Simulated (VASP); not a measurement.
# CsMgBiO3 (P1) in VASP: a series of runs

CsMgBiO3 is run at these levels: LDA; tasks: single point.

Program: VASP 6.6.1. These are calculated values, not measurements. Logs are shortened: lines on timing, memory, paths and dates and some standing lists are left out, and cuts for length are marked.

**1. The cell of the first run**

The typed cell holds 6 atoms: a = 5.228 Å, b = 5.210 Å, c = 5.236 Å, α = 73.85°, β = 73.76°, γ = 73.94°.

**2. Single point, LDA**

INCAR reads:

```
PREC = Accurate ; ENCUT = 520
EDIFF = 1E-6 ; ISMEAR = 0
SIGMA = 0.05 ; LREAL = F
LASPH = T ; NELM = 60
ALGO = Normal ; ISIF = 2
LWAVE = F ; LCHARG = F
NBANDS = 31
```

KPOINTS reads:

```
regular mesh
0
Gamma
  6 6 6
```

POSCAR reads:

```
CsMgBiO3
1.0
    3.1463588262      1.8055856664      3.7651277638
   -3.1311897284      1.8029199506      3.7537638097
    0.0052759713     -3.6329025657      3.7711895431
Cs Mg Bi O
1 1 1 3
Direct
    0.8985446644      0.8991741092      0.8989310004
    0.3074426801      0.3076121044      0.3078334044
    0.5664656250      0.5670242972      0.5663693342
    0.4982241178      0.9842574164      0.4981565627
    0.4968006575      0.4949130474      0.9817070352
    0.9823167353      0.4968135055      0.4967971434
```

Potentials or basis: VASP PAW LDA potentials, release 64 (Cs_sv, Mg, Bi_d, O).

Launch:

```console
cat potpaw_LDA.64/Cs_sv/POTCAR potpaw_LDA.64/Mg/POTCAR potpaw_LDA.64/Bi_d/POTCAR potpaw_LDA.64/O/POTCAR > POTCAR
mpirun -np 1 vasp_std > vasp.out
```

OUTCAR:

```text
PREC = Accurate
   ENCUT = 520
   EDIFF = 1E-6
   ISMEAR = 0
   LREAL = F
   LASPH = T
   NELM = 60
   ISIF = 2

 ion  position               nearest neighbor table
   1  0.899  0.899  0.899-
   2  0.307  0.308  0.308-   5 1.87   6 1.87   4 1.88   3 2.92   3 3.71   3 3.72   3 3.73
   3  0.566  0.567  0.566-   5 2.04   6 2.05   4 2.05   2 2.92   2 3.71   2 3.72   2 3.73
   4  0.498  0.984  0.498-   2 1.88   3 2.05
   5  0.497  0.495  0.982-   2 1.87   3 2.04
   6  0.982  0.497  0.497-   2 1.87   3 2.05

  LATTYP: Found a triclinic cell.
 ALAT       =     5.2363994746
 B/A-ratio  =     1.1993762951
 C/A-ratio  =     0.9949861824
 COS(alpha) =     0.0016173260
 COS(beta)  =     0.2781940707
 COS(gamma) =     0.6009649370

  Lattice vectors:

 A1 = (  -0.0052759713,   3.6329025657,  -3.7711895431)
 A2 = (   3.1410828549,   5.4384882321,  -0.0060617793)
 A3 = (   3.1311897284,  -1.8029199506,  -3.7537638097)

Analysis of symmetry for initial positions (statically):
=====================================================================
 Subroutine PRICEL returns:
 Original cell was already a primitive cell.

 Routine SETGRP: Setting up the symmetry group for a
 triclinic supercell.

 Subroutine GETGRP returns: Found  1 space group operations
 (whereof  1 operations were pure point group operations)
 out of a pool of  2 trial point group operations.

The static configuration has the point symmetry C_1 .

Analysis of symmetry for dynamics (positions and initial velocities):
=====================================================================
 Subroutine PRICEL returns:
 Original cell was already a primitive cell.

 Routine SETGRP: Setting up the symmetry group for a
 triclinic supercell.

 Subroutine GETGRP returns: Found  1 space group operations
 (whereof  1 operations were pure point group operations)
 out of a pool of  2 trial point group operations.

The dynamic configuration has the point symmetry C_1 .

 Subroutine INISYM returns: Found  1 space group operations
 (whereof  1 operations are pure point group operations),
 and found     1 'primitive' translations

----------------------------------------------------------------------------------------

                                     Primitive cell

  volume of cell :     128.4500

  direct lattice vectors                    reciprocal lattice vectors
     3.146358826  1.805585666  3.765127764     0.159098571  0.092083417  0.088484198
    -3.131189728  1.802919951  3.753763810    -0.159498236  0.092219938  0.089061436
     0.005275971 -3.632902566  3.771189543    -0.000081602 -0.183729215  0.088176447

  length of vectors
     5.228374560  5.210145123  5.236399475     0.204012657  0.204636614  0.203792828

  position of ions in fractional coordinates (direct lattice)
     0.898544664  0.899174109  0.898931000
     0.307442680  0.307612104  0.307833404
     0.566465625  0.567024297  0.566369334
     0.498224118  0.984257416  0.498156563
     0.496800658  0.494913047  0.981707035
     0.982316735  0.496813506  0.496797143

  ion indices of the primitive-cell ions
   primitive index   ion index
                 1           1
                 2           2
                 3           3
                 4           4
                 5           5
                 6           6

----------------------------------------------------------------------------------------

 KPOINTS: regular mesh

Automatic generation of k-mesh.
 Grid dimensions read from file:
 generate k-points for:    6    6    6

 Generating k-lattice:

  Cartesian coordinates                     Fractional coordinates (reciprocal lattice)
     0.026516428  0.015347236  0.014747366     0.166666667  0.000000000  0.000000000
    -0.026583039  0.015369990  0.014843573    -0.000000000  0.166666667  0.000000000
    -0.000013600 -0.030621536  0.014696074     0.000000000  0.000000000  0.166666667

  Length of vectors
     0.034002109  0.034106102  0.033965471

  Shift w.r.t. Gamma in fractional coordinates (k-lattice)
     0.000000000  0.000000000  0.000000000

 Subroutine IBZKPT returns following result:
 ===========================================

 Found    112 irreducible k-points:

 Following reciprocal coordinates:
            Coordinates               Weight
  0.000000  0.000000  0.000000      1.000000
  0.166667  0.000000 -0.000000      2.000000
  0.333333  0.000000  0.000000      2.000000
  0.500000  0.000000 -0.000000      1.000000
  0.000000  0.166667 -0.000000      2.000000
  0.166667  0.166667  0.000000      2.000000
[... 16 lines left out ...]
  0.333333  0.000000  0.166667      2.000000
  0.500000  0.000000  0.166667      2.000000
 [... further k-points ...]
   k-points           NKPTS =    112   k-points in BZ     NKDIM =    112   number of bands    NBANDS=     31
   number of dos      NEDOS =    301   number of ions     NIONS =      6
   total plane-waves  NPLWV =  64000
   dimension x,y,z NGX =    40 NGY =   40 NGZ =   40
   dimension x,y,z NGXF=    80 NGYF=   80 NGZF=   80
   ions per type =               1   1   1   3
   NGX,Y,Z   is equivalent  to a cutoff of  12.72, 12.76, 12.70 a.u.
   NGXF,Y,Z  is equivalent  to a cutoff of  25.44, 25.53, 25.40 a.u.
 SYSTEM =  unknown system
   PREC   = accura    normal or accurate (medium, high low for compatibility)
   ISTART =      0    job   : 0-new  1-cont  2-samecut
   ICHARG =      2    charge: 1-file 2-atom 10-const
   ISPIN  =      1    spin polarized calculation?
   LNONCOLLINEAR =      F non collinear calculations
   LSORBIT =      F    spin-orbit coupling
   LASPH  =      T    aspherical Exc in radial PAW
   ENCUT  =  520.0 eV  38.22 Ry    6.18 a.u.   9.72  9.69  9.74*2*pi/ulx,y,z
   NELM   =     60;   NELMIN=  2; NELMDL= -5     # of ELM steps
   EDIFF  = 0.1E-05   stopping-criterion for ELM
   LREAL  =      F    real-space projection
   EDIFFG = 0.1E-04   stopping-criterion for IOM
   NSW    =      0    number of steps for IOM
   IBRION =     -1    ionic relax: 0-MD 1-quasi-New 2-CG
   NFREE  =      0    steps in history (QN), initial steepest desc. (CG)
   ISIF   =      2    stress and relaxation
   ISYM   =      2    0-nonsym 1-usesym 2-fastsym
   POTIM  = 0.5000    time-step for ionic-motion
   TEBEG  =    0.0;   TEEND  =   0.0 temperature during run
   PSTRESS=    0.0 pullay stress
   NELECT =      44.0000    total number of electrons
   NUPDOWN=      -1.0000    fix difference up-down
   EMIN   =  10.00;   EMAX   =-10.00  energy-range for DOS
   EFERMI =   0.00;   METHOD = LEGACY
   ISMEAR =     0;   SIGMA  =   0.05  broadening in eV -4-tet -1-fermi 0-gaus
   EFERMI_NEDOS =   21; number of points for ismear=-14 and -15
   IALGO  =     38    algorithm
   IMIX   =      4    mixing-type and parameters
     AMIX     =   0.40;   BMIX     =  1.00
     AMIX_MAG =   1.60;   BMIX_MAG =  1.00
  volume/ion in A,a.u.               =      21.41       144.47
  Fermi-wavevector in a.u.,A,eV,Ry     =   1.145463  2.164611 17.852003  1.312085
  Thomas-Fermi vector in A             =   2.282151
   LORBIT       =      0    0 simple, 1 ext, 2 COOP (PROOUT), +10 PAW based schemes
   GGA     = CA    functional components
   LHFCALC =     F    Hartree Fock is set to
   AEXX    =    0.0000 exact exchange contribution
   IVDW    =     0    specifies the selected vdW correction
   LEPSILON=     F    determine dielectric tensor
   LRPA    =     F    only Hartree local field effects (RPA)
 non-spin polarized calculation
 Gauss-broadening in eV      SIGMA  =   0.05
  energy-cutoff  :      520.00
  volume of cell :      128.45
 maximum number of plane-waves:      3480
   NGX = 19   NGY = 19   NGZ = 19

 number of electron      44.0000010 magnetization

 Free energy of the ion-electron system (eV)
  ---------------------------------------------------
  ext. energy  EPLUGINS =         0.00000000
  ---------------------------------------------------
  free energy    TOTEN  =       -34.20857258 eV

  energy without entropy =      -34.20857258  energy(sigma->0) =      -34.20857258

 E-fermi :   2.2874     XC(G=0):  -9.1289

 val. band max:        1.9949830010   @ k =   0.5000   0.5000   0.5000
 cond. band min:       4.6075965584   @ k =   0.3333   0.5000   0.5000
 fundamental gap:      2.6126135574
 Fermi energy:         2.2873648264

 k-point     1 :       0.0000    0.0000    0.0000
  band No.  band energies     occupation
      1     -20.3397      2.00000
      2     -20.3368      2.00000
      3     -20.0150      2.00000
      4     -19.9777      2.00000
      5     -19.9770      2.00000
      6     -18.5392      2.00000
[... 23 lines left out ...]
     30       9.8949      0.00000
     31       9.9184      0.00000

 k-point     2 :       0.1667    0.0000   -0.0000
  band No.  band energies     occupation
      1     -20.3386      2.00000
      2     -20.3355      2.00000
      3     -20.0150      2.00000
      4     -19.9780      2.00000
      5     -19.9771      2.00000
      6     -18.5316      2.00000
[... 23 lines left out ...]
     30       9.9813      0.00000
     31      10.1859      0.00000

 k-point     3 :       0.3333    0.0000    0.0000
  band No.  band energies     occupation
      1     -20.3379      2.00000
      2     -20.3316      2.00000
      3     -20.0151      2.00000
      4     -19.9785      2.00000
      5     -19.9774      2.00000
      6     -18.5162      2.00000
[... 23 lines left out ...]
     30       9.9634      0.00000
     31      10.0060      0.00000

 k-point     4 :       0.5000    0.0000   -0.0000
  band No.  band energies     occupation
      1     -20.3378      2.00000
      2     -20.3295      2.00000
      3     -20.0151      2.00000
      4     -19.9788      2.00000
      5     -19.9775      2.00000
      6     -18.5084      2.00000
[... 23 lines left out ...]
     30       9.5246      0.00000
     31       9.8196      0.00000

 k-point     5 :       0.0000    0.1667   -0.0000
  band No.  band energies     occupation
      1     -20.3396      2.00000
      2     -20.3344      2.00000
      3     -20.0151      2.00000
      4     -19.9780      2.00000
      5     -19.9771      2.00000
      6     -18.5314      2.00000
[... 23 lines left out ...]
     30       9.9654      0.00000
     31      10.2002      0.00000
[... 542 lines left out ...]
     30       9.9768      0.00000
     31      10.1971      0.00000

 k-point    22 :       0.1667    0.0000    0.1667
  band No.  band energies     occupation
      1     -20.3362      2.00000
      2     -20.3352      2.00000
      3     -20.0156      2.00000
      4     -19.9782      2.00000
      5     -19.9770      2.00000
      6     -18.5271      2.00000
[... 23 lines left out ...]
     30       9.9008      0.00000
     31       9.9218      0.00000

 k-point    23 :       0.3333    0.0000    0.1667
  band No.  band energies     occupation
      1     -20.3361      2.00000
      2     -20.3305      2.00000
      3     -20.0160      2.00000
      4     -19.9788      2.00000
      5     -19.9771      2.00000
      6     -18.5134      2.00000
[... 23 lines left out ...]
     30       9.5996      0.00000
     31      10.0747      0.00000

 k-point    24 :       0.5000    0.0000    0.1667
  band No.  band energies     occupation
      1     -20.3360      2.00000
      2     -20.3285      2.00000
      3     -20.0157      2.00000
      4     -19.9791      2.00000
      5     -19.9773      2.00000
      6     -18.5041      2.00000
[... 23 lines left out ...]
     30       9.5746      0.00000
     31       9.9054      0.00000

 [... further k-points ...]
[... 5 lines left out ...]
  --------------------------------------------------------------------------------------
  -------------------------------------------------------------------------------------
  Total        0.1044658      0.1202434     -0.0437324     -0.0157927     -0.0056676      0.0031739
  in kB        1.3030184      1.4998155     -0.5454808     -0.1969853     -0.0706935      0.0395890
  external PRESSURE =       0.7524510 kB  Pullay stress =       0.0000000 kB

 VOLUME and BASIS-vectors are now :
 -----------------------------------------------------------------------------
  energy-cutoff  :      520.00
  volume of cell :      128.45
      direct lattice vectors                 reciprocal lattice vectors
     3.146358826  1.805585666  3.765127764     0.159098571  0.092083417  0.088484198
    -3.131189728  1.802919951  3.753763810    -0.159498236  0.092219938  0.089061436
     0.005275971 -3.632902566  3.771189543    -0.000081602 -0.183729215  0.088176447

 POSITION                                       TOTAL-FORCE (eV/Angst)
 -----------------------------------------------------------------------------------
      0.01640     -0.02219     10.14846         0.002555      0.000341      0.008885
      0.00576     -0.00861      3.47316        -0.000787     -0.002514      0.023258
      0.00983     -0.01246      6.39718         0.000484      0.000809     -0.109755
     -1.51168      0.86437      7.44919        -0.028322      0.007658      0.020253
      0.01863     -1.77714      7.43051        -0.006658     -0.024244      0.032384
      1.53772      0.86456      7.43698         0.032729      0.017950      0.024975
 -----------------------------------------------------------------------------------
    total drift:                                0.000451     -0.000137      0.000013

  FREE ENERGIE OF THE ION-ELECTRON SYSTEM (eV)
  ---------------------------------------------------
  free  energy   TOTEN  =       -34.2085725824 eV

  energy  without entropy=      -34.2085725824  energy(sigma->0) =      -34.20857258
```

Wall time 10 min (1 thread of Intel Xeon 8259CL, shared host); peak memory 0.51 GiB.

What came out:

```yaml
Free_energy: -34.2086 eV
Pressure: 0.1 GPa
Largest_force: 0.110 eV/Å
Band_gap_on_the_k_mesh: 2.61 eV (least direct gap 2.69 eV)
```

Forces on the atoms (eV/Å):
```
Cs   0.003  0.000  0.009
Mg  -0.001 -0.003  0.023
Bi   0.000  0.001 -0.110
O   -0.028  0.008  0.020
O   -0.007 -0.024  0.032
O    0.033  0.018  0.025
```

Caveat: spin-orbit coupling is left out, which moves the levels of the heavy elements. A k mesh can miss the band edges.

(Part 1 of 2 ends here.)
